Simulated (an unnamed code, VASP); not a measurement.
MoS2: VASP beside the unnamed code

```xyz
3
Lattice="1.5399 0.8891 5.7971 -1.5399 0.8891 5.7971 0.0000 -1.7781 5.7971" Properties=species:S:1:pos:R:3 pbc="T T T"
Mo    0.0000    0.0000    0.0000
S     0.0000    0.0000   13.2038
S     0.0000    0.0000    4.1873
```

Alike in both runs: functional PBEsol; dispersion D3(BJ); k mesh 15 × 15 × 15; occupations gaussian, width 0.1 eV; no spin polarisation.

The unnamed code relaxed the structure, and its values are those at the end. VASP's run is a single point on that final structure, the one shown.

```csv
,VASP,unnamed code
version,VASP 6.6.1,unnamed code
potentials or method,"VASP PAW PBE potentials, release 64 (Mo_sv, S)","scalar-relativistic, plane waves, PAW"
plane-wave cutoff (eV),520,420
valence electrons in the cell,26,26
```

|  | VASP | unnamed code | unnamed code less VASP |
| --- | --- | --- | --- |
| gap on the k mesh at the Fermi level (eV) | none | none | - |
| pressure (GPa) | 0.0 | 0.0 | -0.04 |

VASP's potentials were made for PBE, not for PBEsol, and the unnamed code warns of the same on its side. A gap of «none» marks a metal or a gap that the smearing closes.

How long it took:

- unnamed code: 5.7 s of wall time on 4 threads of an AMD EPYC 9B45 (Zen 5), started by `dft run input.yaml --threads 4 --pin off --max-ram 8192MiB --backend cpu --events-out ev --progress --plain --runs-dir out`.

Each run was timed once on a host shared with other jobs, which can slow it. The unnamed code's time covers its whole relaxation, of 4 steps. The unnamed code was a development build.
